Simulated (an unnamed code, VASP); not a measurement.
Ga: VASP beside the unnamed code

Contents of POSCAR:

```
Ga
1.0
   -1.3864500000      1.3864500000      2.2290000000
    1.3864500000     -1.3864500000      2.2290000000
    1.4215500000      1.4215500000     -2.2290000000
Ga
1
Direct
    0.0000000000      0.0000000000      0.0000000000
```

INCAR.step1

```
ALGO = Normal
EDIFF = 1E-4
ENCUT = 520
GGA = PE
ISMEAR = 0
LASPH = T
LCHARG = F
LREAL = F
LWAVE = T
NBANDS = 12
NELM = 100
PREC = Accurate
SIGMA = 0.15
```

Contents of INCAR.step2:

```
ALGO = Normal
EDIFF = 1E-6
ENCUT = 520
ISIF = 2
ISMEAR = 0
ISTART = 1
LASPH = T
LCHARG = T
LELF = T
LMIXTAU = T
LREAL = F
LVHAR = T
LWAVE = F
METAGGA = R2SCAN
NBANDS = 12
NELM = 100
PREC = Accurate
SIGMA = 0.15
```

KPOINTS

```
k-points
0
Gamma
  24 24 24
```

Input for the unnamed code:

```yaml
crystal:
  lattice:
    - [-1.38645, 1.38645, 2.229]
    - [1.38645, -1.38645, 2.229]
    - [1.42155, 1.42155, -2.229]
  atoms:
    - { symbol: Ga, position: [0.0, 0.0, 0.0] }
basis:
  ecutwfc: 500
kpoints:
  mp_grid: { grid: [24, 24, 24] }
hamiltonian:
  xc: r2scan
scf:
  occupations: { method: gaussian, width: 0.15 }
output:
  forces: true
  stress: true
  eigenvalues: true
  write_density: true
  write_potential: true
  elf: true
  volumetric_format: npy
```

Change from the starting cell: strain +0.0250 x Voigt [0, 0, 0, 0, 0, 1], atoms carried along.

Alike in both runs: task single point; functional r2SCAN; k mesh 24 × 24 × 24; occupations gaussian, width 0.15 eV; no spin polarisation.

```csv
,VASP,unnamed code
version,VASP 6.6.1,unnamed code
potentials or method,"VASP PAW PBE potentials, release 64 (Ga_d)","scalar-relativistic, plane waves, PAW"
plane-wave cutoff (eV),520,500
valence electrons in the cell,13,13
```

|  | VASP | unnamed code | unnamed code less VASP |
| --- | --- | --- | --- |
| gap on the k mesh at the Fermi level (eV) | none | none | - |
| pressure (GPa) | 1.0 | 1.0 | -0.02 |
| traceless stress, the component that is largest in VASP (GPa) | -0.31 | -0.34 | -0.027 |

VASP's potentials were made for PBE, not for r2SCAN. A gap of «none» marks a metal or a gap that the smearing closes.

Cost of the runs:

- unnamed code: 68 s of wall time on 1 thread of an Arm Neoverse V1, started by `dft run input.yaml --threads 1 --pin off --max-ram 2560MiB --backend cpu --events-out ev --progress --plain --runs-dir out`.

Each time is that of a single run on a host shared with other jobs, which can slow it. A time includes anything else that the run computed. The unnamed code was a development build. These times show the scale of the cost.
